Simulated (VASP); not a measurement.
Input of a VASP 6.6.1 run:

POSCAR

```
Pd
1.0
    0.0000000000      1.9138452607      1.9138452607
    1.9138452607      0.0000000000      1.9138452607
    1.9138452607      1.9138452607      0.0000000000
Pd
1
Direct
    0.0000000000      0.0000000000      0.0000000000
```

INCAR.step1

```
ALGO     = Normal         # electronic algorithm
EDIFF    = 1E-5           # SCF threshold, eV
ENCUT    = 690            # plane-wave cutoff, eV
GGA      = PE             # functional
GGA_COMPAT= F            
ISMEAR   = 0              # smearing method
LASPH    = T              # aspherical terms in the spheres
LCHARG   = F              # write CHGCAR
LREAL    = F              # projectors in reciprocal space
LWAVE    = T              # write WAVECAR
NBANDS   = 15             # bands
NELM     = 120            # most SCF steps
PREC     = Accurate       # precision mode
SIGMA    = 0.1            # smearing width, eV
```

File INCAR.step2:

```
ALGO     = Normal         # electronic algorithm
EDIFF    = 1E-6           # SCF threshold, eV
ENCUT    = 690            # plane-wave cutoff, eV
GGA_COMPAT= F            
ISIF     = 2              # what is computed and relaxed
ISMEAR   = 0              # smearing method
ISTART   = 1            
LASPH    = T              # aspherical terms in the spheres
LCHARG   = T              # write CHGCAR
LELF     = T              # ELF
LMIXTAU  = T            
LREAL    = F              # projectors in reciprocal space
LVHAR    = T            
LWAVE    = F              # write WAVECAR
METAGGA  = R2SCAN         # meta-GGA
NBANDS   = 15             # bands
NELM     = 120            # most SCF steps
PREC     = Accurate       # precision mode
SIGMA    = 0.1            # smearing width, eV
```

Contents of KPOINTS:

```
k-points
0
Gamma
  18 18 18
```

Potentials or basis: VASP PAW PBE potentials, release 64 (Pd_sv_GW).

Run with:

```console
$ cat potpaw_PBE.64/Pd_sv_GW/POTCAR > POTCAR
$ cp INCAR.step1 INCAR
$ mpirun -np 1 vasp_std > vasp.out
$ cp INCAR.step2 INCAR
$ mpirun -np 1 vasp_std > vasp.out
```

Task: Predict the pressure.

Result: 13.7 GPa.

Task: What does it give for the band gap on the k mesh?

Result: Zero (bands 9 and 10 overlap by 1.82 eV).

Caveat: the cell stands under pressure; the PAW data sets were made with another functional, which shifts forces and pressure a little.

Time and hardware: the r2SCAN single point behind this took 3 min on one MPI rank of Intel Xeon Platinum 8259CL (Skylake/Cascade Lake). The host was shared, so the time is rough.
